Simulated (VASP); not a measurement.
# InP (F-43m) in VASP: notebook

The runs below take InP through single point, with RPBE.

Program: VASP 6.6.1. These are calculated values, not measurements. Logs are shortened: lines on timing, memory, paths and dates and some standing lists are left out, and cuts for length are marked.

### 1 The cell of the first run

Symmetry: F-43m, No. 216, cubic system. The conventional cell has a = 6.018 Å, b = 6.018 Å, c = 6.018 Å, α = 90.00°, β = 90.00°, γ = 90.00°. Within 3.4 Å of In (site symmetry -43m) lie 4 P at 2.61 Å. Within 3.4 Å of P (site symmetry -43m) lie 4 In at 2.61 Å.

### 2 Single point, RPBE

INCAR reads:

```
SYSTEM = InP
  ALGO = Normal
  EDIFF = 1E-6
  ENCUT = 500
  GGA = RP
  GGA_COMPAT = .FALSE.
  ISIF = 2
  ISMEAR = 0
  LASPH = .TRUE.
  LCHARG = .FALSE.
  LREAL = .FALSE.
  LWAVE = .FALSE.
  NBANDS = 16
  NELM = 120
  PREC = Accurate
  SIGMA = 0.02
```

KPOINTS reads:

```
k-points
0
G
  8 8 8
  0 0 0
```

POSCAR reads:

```
InP
1.0
    0.0000000000      3.0087820688      3.0087820688
    3.0087820688      0.0000000000      3.0087820688
    3.0087820688      3.0087820688      0.0000000000
In P
1 1
Direct
    0.0000000000      0.0000000000      0.0000000000
    0.7500000000      0.7500000000      0.7500000000
```

Potentials or basis: VASP PAW PBE potentials, release 64 (In_d, P).

Run with:

```
$ cat potpaw_PBE.64/In_d/POTCAR potpaw_PBE.64/P/POTCAR > POTCAR
$ mpirun -np 1 vasp_std > vasp.out
```

OUTCAR:

```text
SYSTEM = InP
   EDIFF = 1E-6
   ENCUT = 500
   GGA = RP
   ISIF = 2
   ISMEAR = 0
   LASPH = .TRUE.
   LREAL = .FALSE.
   NELM = 120
   PREC = Accurate

 ion  position               nearest neighbor table
   1  0.000  0.000  0.000-   2 2.61   2 2.61   2 2.61   2 2.61
   2  0.750  0.750  0.750-   1 2.61   1 2.61   1 2.61   1 2.61

  LATTYP: Found a face centered cubic cell.
 ALAT       =     6.0175641376

  Lattice vectors:

 A1 = (   0.0000000000,   3.0087820688,   3.0087820688)
 A2 = (   3.0087820688,   0.0000000000,   3.0087820688)
 A3 = (   3.0087820688,   3.0087820688,   0.0000000000)

Analysis of symmetry for initial positions (statically):
=====================================================================
 Subroutine PRICEL returns:
 Original cell was already a primitive cell.

 Routine SETGRP: Setting up the symmetry group for a
 face centered cubic supercell.

 Subroutine GETGRP returns: Found 24 space group operations
 (whereof 24 operations were pure point group operations)
 out of a pool of 48 trial point group operations.

The static configuration has the point symmetry T_d .

Analysis of symmetry for dynamics (positions and initial velocities):
=====================================================================
 Subroutine PRICEL returns:
 Original cell was already a primitive cell.

 Routine SETGRP: Setting up the symmetry group for a
 face centered cubic supercell.

 Subroutine GETGRP returns: Found 24 space group operations
 (whereof 24 operations were pure point group operations)
 out of a pool of 48 trial point group operations.

The dynamic configuration has the point symmetry T_d .

 Subroutine INISYM returns: Found 24 space group operations
 (whereof 24 operations are pure point group operations),
 and found     1 'primitive' translations

----------------------------------------------------------------------------------------

                                     Primitive cell

  volume of cell :      54.4756

  direct lattice vectors                    reciprocal lattice vectors
     0.000000000  3.008782069  3.008782069    -0.166180198  0.166180198  0.166180198
     3.008782069  0.000000000  3.008782069     0.166180198 -0.166180198  0.166180198
     3.008782069  3.008782069  0.000000000     0.166180198  0.166180198 -0.166180198

  length of vectors
     4.255060408  4.255060408  4.255060408     0.287832546  0.287832546  0.287832546

  position of ions in fractional coordinates (direct lattice)
     0.000000000  0.000000000  0.000000000
     0.750000000  0.750000000  0.750000000

[... 77 lines left out ...]
   LREAL  =      F    real-space projection
   EDIFFG = 0.1E-04   stopping-criterion for IOM
   NSW    =      0    number of steps for IOM
   IBRION =     -1    ionic relax: 0-MD 1-quasi-New 2-CG
   NFREE  =      0    steps in history (QN), initial steepest desc. (CG)
   ISIF   =      2    stress and relaxation
   ISYM   =      2    0-nonsym 1-usesym 2-fastsym
   POTIM  = 0.5000    time-step for ionic-motion
   TEBEG  =    0.0;   TEEND  =   0.0 temperature during run
   PSTRESS=    0.0 pullay stress
   NELECT =      18.0000    total number of electrons
   NUPDOWN=      -1.0000    fix difference up-down
   EMIN   =  10.00;   EMAX   =-10.00  energy-range for DOS
   EFERMI =   0.00;   METHOD = LEGACY
   ISMEAR =     0;   SIGMA  =   0.02  broadening in eV -4-tet -1-fermi 0-gaus
   EFERMI_NEDOS =   21; number of points for ismear=-14 and -15
   IALGO  =     38    algorithm
   IMIX   =      4    mixing-type and parameters
     AMIX     =   0.40;   BMIX     =  1.00
     AMIX_MAG =   1.60;   BMIX_MAG =  1.00
  volume/ion in A,a.u.               =      27.24       183.81
  Fermi-wavevector in a.u.,A,eV,Ry     =   1.131788  2.138768 17.428290  1.280943
  Thomas-Fermi vector in A             =   2.268487
   LORBIT       =      0    0 simple, 1 ext, 2 COOP (PROOUT), +10 PAW based schemes
   GGA     = RP    functional components
   LHFCALC =     F    Hartree Fock is set to
   AEXX    =    0.0000 exact exchange contribution
   IVDW    =     0    specifies the selected vdW correction
   LEPSILON=     F    determine dielectric tensor
   LRPA    =     F    only Hartree local field effects (RPA)
 non-spin polarized calculation
 Gauss-broadening in eV      SIGMA  =   0.02
  energy-cutoff  :      500.00
  volume of cell :       54.48
 maximum number of plane-waves:      1411
   NGX = 15   NGY = 15   NGZ = 15

 number of electron      17.9999994 magnetization

 Free energy of the ion-electron system (eV)
  ---------------------------------------------------
  ext. energy  EPLUGINS =         0.00000000
  ---------------------------------------------------
  free energy    TOTEN  =        -7.75376519 eV

  energy without entropy =       -7.75376519  energy(sigma->0) =       -7.75376519

 E-fermi :   4.6070     XC(G=0):  -8.7490

 val. band max:        4.4658685963   @ k =   0.0000   0.0000   0.0000
 cond. band min:       4.8770127259   @ k =   0.0000   0.0000   0.0000
 fundamental gap:      0.4111441296
 Fermi energy:         4.6070224807

 k-point     1 :       0.0000    0.0000    0.0000
  band No.  band energies     occupation
      1      -9.6079      2.00000
      2      -9.6079      2.00000
      3      -9.6079      2.00000
      4      -9.4936      2.00000
      5      -9.4936      2.00000
      6      -6.5073      2.00000
[... 433 lines left out ...]
      3      -9.5563      2.00000
      4      -9.4966      2.00000
      5      -9.4835      2.00000
      6      -4.7695      2.00000
[... 8 lines left out ...]
     15      15.0398      0.00000
     16      15.5238      0.00000

 [... further k-points ...]

------------------------ aborting loop because EDIFF is reached ----------------------------------------

  FORCE on cell =-STRESS in cart. coord.  units (eV):
  Direction    XX          YY          ZZ          XY          YZ          ZX
  --------------------------------------------------------------------------------------
  -------------------------------------------------------------------------------------
  Total       -0.0182809     -0.0182809     -0.0182809     -0.0000000     -0.0000000     -0.0000000
  in kB       -0.5376574     -0.5376574     -0.5376574     -0.0000000     -0.0000000     -0.0000000
  external PRESSURE =      -0.5376574 kB  Pullay stress =       0.0000000 kB

 VOLUME and BASIS-vectors are now :
 -----------------------------------------------------------------------------
  energy-cutoff  :      500.00
  volume of cell :       54.48
      direct lattice vectors                 reciprocal lattice vectors
     0.000000000  3.008782069  3.008782069    -0.166180198  0.166180198  0.166180198
     3.008782069  0.000000000  3.008782069     0.166180198 -0.166180198  0.166180198
     3.008782069  3.008782069  0.000000000     0.166180198  0.166180198 -0.166180198

 POSITION                                       TOTAL-FORCE (eV/Angst)
 -----------------------------------------------------------------------------------
      0.00000      0.00000      0.00000        -0.000000     -0.000000     -0.000000
      4.51317      4.51317      4.51317         0.000000      0.000000      0.000000
 -----------------------------------------------------------------------------------
    total drift:                                0.000000      0.000000      0.000000

  FREE ENERGIE OF THE ION-ELECTRON SYSTEM (eV)
  ---------------------------------------------------
  free  energy   TOTEN  =        -7.7537651902 eV

  energy  without entropy=       -7.7537651902  energy(sigma->0) =       -7.75376519
```

stdout:

```text
POSCAR found type information on POSCAR InP
 POSCAR found :  2 types and       2 ions
 scaLAPACK will be used
 -----------------------------------------------------------------------------
|                                                                             |
|                                                                             |
|     You enforced a specific xc type in the INCAR file but a different       |
|     I HOPE YOU KNOW WHAT YOU ARE DOING!                                     |
|                                                                             |
 -----------------------------------------------------------------------------

 LDA part: xc-table for (Slater+PW92), standard interpolation
 POSCAR, INCAR and KPOINTS ok, starting setup
 FFT: planning ... GRIDC
 FFT: planning ... GRID_SOFT
 FFT: planning ... GRID
 WAVECAR not read
 entering main loop
```

Wall time 18 s (1 thread of Intel Xeon 8481C, shared host); peak memory 0.18 GiB.

Results:

```
Free energy            : -7.7538 eV
Pressure               : -0.1 GPa
Band gap on the k mesh : 0.41 eV
```

Caveat: semilocal functionals underestimate gaps, and a narrow one can read as zero; the PAW data sets were made with another functional, which shifts forces and pressure a little; spin-orbit coupling is left out, which moves the levels of the heavy elements.

### 3 Single point, RPBE

INCAR reads:

```
PREC = Accurate ; ENCUT = 500
EDIFF = 1E-6 ; ISMEAR = 0
SIGMA = 0.02 ; LREAL = False
LASPH = True ; NELM = 120
ALGO = Normal ; ISIF = 2
LWAVE = False ; LCHARG = False
GGA = RP ; NBANDS = 16
GGA_COMPAT = False
```

KPOINTS reads:

```
regular mesh
0
Gamma
  10 10 10
```

POSCAR is that of step 2.

Potentials or basis: VASP PAW PBE potentials, release 64 (In_d, P).

Run with:

```
$ cat potpaw_PBE.64/In_d/POTCAR potpaw_PBE.64/P/POTCAR > POTCAR
$ mpirun -np 1 vasp_std > vasp.out
```

OUTCAR:

```text
PREC = Accurate
   ENCUT = 500
   EDIFF = 1E-6
   ISMEAR = 0
   LREAL = False
   LASPH = True
   NELM = 120
   ISIF = 2
   GGA = RP

 ion  position               nearest neighbor table
   1  0.000  0.000  0.000-   2 2.61   2 2.61   2 2.61   2 2.61
   2  0.750  0.750  0.750-   1 2.61   1 2.61   1 2.61   1 2.61

  LATTYP: Found a face centered cubic cell.
 ALAT       =     6.0175641376

  Lattice vectors:

 A1 = (   0.0000000000,   3.0087820688,   3.0087820688)
 A2 = (   3.0087820688,   0.0000000000,   3.0087820688)
 A3 = (   3.0087820688,   3.0087820688,   0.0000000000)

Analysis of symmetry for initial positions (statically):
=====================================================================
 Subroutine PRICEL returns:
 Original cell was already a primitive cell.

 Routine SETGRP: Setting up the symmetry group for a
 face centered cubic supercell.

 Subroutine GETGRP returns: Found 24 space group operations
 (whereof 24 operations were pure point group operations)
 out of a pool of 48 trial point group operations.

The static configuration has the point symmetry T_d .

Analysis of symmetry for dynamics (positions and initial velocities):
=====================================================================
 Subroutine PRICEL returns:
 Original cell was already a primitive cell.

 Routine SETGRP: Setting up the symmetry group for a
 face centered cubic supercell.

 Subroutine GETGRP returns: Found 24 space group operations
 (whereof 24 operations were pure point group operations)
 out of a pool of 48 trial point group operations.

The dynamic configuration has the point symmetry T_d .

 Subroutine INISYM returns: Found 24 space group operations
 (whereof 24 operations are pure point group operations),
 and found     1 'primitive' translations

----------------------------------------------------------------------------------------

                                     Primitive cell
[... 109 lines left out ...]
   IMIX   =      4    mixing-type and parameters
     AMIX     =   0.40;   BMIX     =  1.00
     AMIX_MAG =   1.60;   BMIX_MAG =  1.00
  volume/ion in A,a.u.               =      27.24       183.81
  Fermi-wavevector in a.u.,A,eV,Ry     =   1.131788  2.138768 17.428290  1.280943
  Thomas-Fermi vector in A             =   2.268487
   LORBIT       =      0    0 simple, 1 ext, 2 COOP (PROOUT), +10 PAW based schemes
   GGA     = RP    functional components
   LHFCALC =     F    Hartree Fock is set to
   AEXX    =    0.0000 exact exchange contribution
   IVDW    =     0    specifies the selected vdW correction
   LEPSILON=     F    determine dielectric tensor
   LRPA    =     F    only Hartree local field effects (RPA)
 non-spin polarized calculation
 Gauss-broadening in eV      SIGMA  =   0.02
  energy-cutoff  :      500.00
  volume of cell :       54.48
 maximum number of plane-waves:      1411
   NGX = 15   NGY = 15   NGZ = 15

 number of electron      17.9999994 magnetization

 Free energy of the ion-electron system (eV)
  ---------------------------------------------------
  ext. energy  EPLUGINS =         0.00000000
  ---------------------------------------------------
  free energy    TOTEN  =        -7.75541460 eV

  energy without entropy =       -7.75541460  energy(sigma->0) =       -7.75541460

 E-fermi :   4.5776     XC(G=0):  -8.7497

 val. band max:        4.4646086126   @ k =   0.0000   0.0000   0.0000
 cond. band min:       4.8761530106   @ k =   0.0000   0.0000   0.0000
 fundamental gap:      0.4115443980
 Fermi energy:         4.5776289610

 k-point     1 :       0.0000    0.0000    0.0000
  band No.  band energies     occupation
      1      -9.6074      2.00000
      2      -9.6074      2.00000
      3      -9.6074      2.00000
      4      -9.4931      2.00000
      5      -9.4931      2.00000
      6      -6.5085      2.00000
[... 433 lines left out ...]
      3      -9.5475      2.00000
      4      -9.5174      2.00000
      5      -9.4731      2.00000
      6      -5.0610      2.00000
[... 8 lines left out ...]
     15      14.9103      0.00000
     16      16.8219      0.00000

 [... further k-points ...]

------------------------ aborting loop because EDIFF is reached ----------------------------------------

  FORCE on cell =-STRESS in cart. coord.  units (eV):
  Direction    XX          YY          ZZ          XY          YZ          ZX
  --------------------------------------------------------------------------------------
  -------------------------------------------------------------------------------------
  Total       -0.0157109     -0.0157109     -0.0157109      0.0000000      0.0000000      0.0000000
  in kB       -0.4620720     -0.4620720     -0.4620720      0.0000000      0.0000000      0.0000000
  external PRESSURE =      -0.4620720 kB  Pullay stress =       0.0000000 kB

 VOLUME and BASIS-vectors are now :
 -----------------------------------------------------------------------------
  energy-cutoff  :      500.00
  volume of cell :       54.48
      direct lattice vectors                 reciprocal lattice vectors
     0.000000000  3.008782069  3.008782069    -0.166180198  0.166180198  0.166180198
     3.008782069  0.000000000  3.008782069     0.166180198 -0.166180198  0.166180198
     3.008782069  3.008782069  0.000000000     0.166180198  0.166180198 -0.166180198

 POSITION                                       TOTAL-FORCE (eV/Angst)
 -----------------------------------------------------------------------------------
      0.00000      0.00000      0.00000         0.000000      0.000000      0.000000
      4.51317      4.51317      4.51317        -0.000000     -0.000000     -0.000000
 -----------------------------------------------------------------------------------
    total drift:                                0.000000      0.000000      0.000000

  FREE ENERGIE OF THE ION-ELECTRON SYSTEM (eV)
  ---------------------------------------------------
  free  energy   TOTEN  =        -7.7554145975 eV

  energy  without entropy=       -7.7554145975  energy(sigma->0) =       -7.75541460
```

OSZICAR:

```text
N       E                     dE             d eps       ncg     rms          rms(c)
DAV:   1     0.112475967276E+03    0.11248E+03   -0.82089E+03  1504   0.119E+03
DAV:   2    -0.539409980892E+00   -0.11302E+03   -0.10826E+03  1656   0.293E+02
DAV:   3    -0.791840439132E+01   -0.73790E+01   -0.73433E+01  2000   0.737E+01
DAV:   4    -0.811100128245E+01   -0.19260E+00   -0.19255E+00  1936   0.133E+01
DAV:   5    -0.812089365695E+01   -0.98924E-02   -0.98921E-02  2264   0.259E+00    0.540E+00
DAV:   6    -0.776268073164E+01    0.35821E+00   -0.59793E-01  2392   0.113E+01    0.336E+00
DAV:   7    -0.774766046709E+01    0.15020E-01   -0.15475E-01  2168   0.276E+00    0.134E+00
DAV:   8    -0.775317642289E+01   -0.55160E-02   -0.16077E-02  1792   0.142E+00    0.249E-01
DAV:   9    -0.775476771759E+01   -0.15913E-02   -0.19544E-03  1896   0.422E-01    0.137E-01
DAV:  10    -0.775513867442E+01   -0.37096E-03   -0.34339E-04  1952   0.191E-01    0.734E-02
DAV:  11    -0.775541035329E+01   -0.27168E-03   -0.54372E-04  1728   0.140E-01    0.290E-02
DAV:  12    -0.775541066285E+01   -0.30956E-06   -0.12646E-05  1968   0.275E-02    0.103E-02
DAV:  13    -0.775541386764E+01   -0.32048E-05   -0.80673E-06  1888   0.135E-02    0.996E-03
DAV:  14    -0.775541459752E+01   -0.72988E-06   -0.89427E-07  1824   0.751E-03
   1 F= -.77554146E+01 E0= -.77554146E+01  d E =-.457901E-18
```

It took 26 s on 1 thread of Intel Xeon 8481C, shared host; peak memory 0.19 GiB.

Results:

```
Free energy            : -7.7554 eV
Pressure               : 0.0 GPa
Band gap on the k mesh : 0.41 eV
```

Levels at points of the mesh, in eV from the valence-band top:
```tsv
k point	band 6	band 7	band 8	band 9	band 10	band 11	band 12	band 13
(0.00, 0.00, 0.00)	-10.97	0.00	0.00	0.00	0.41	4.13	4.13	4.13
(0.50, 0.00, 0.00)	-9.51	-5.28	-0.85	-0.85	1.41	4.84	4.84	7.09
(0.50, 0.50, 0.00)	-8.95	-5.37	-2.05	-2.05	2.02	2.34	8.90	9.14
```

Caveat: semilocal functionals underestimate gaps, and a narrow one can read as zero; the PAW data sets were made with another functional, which shifts forces and pressure a little; spin-orbit coupling is left out, which moves the levels of the heavy elements.
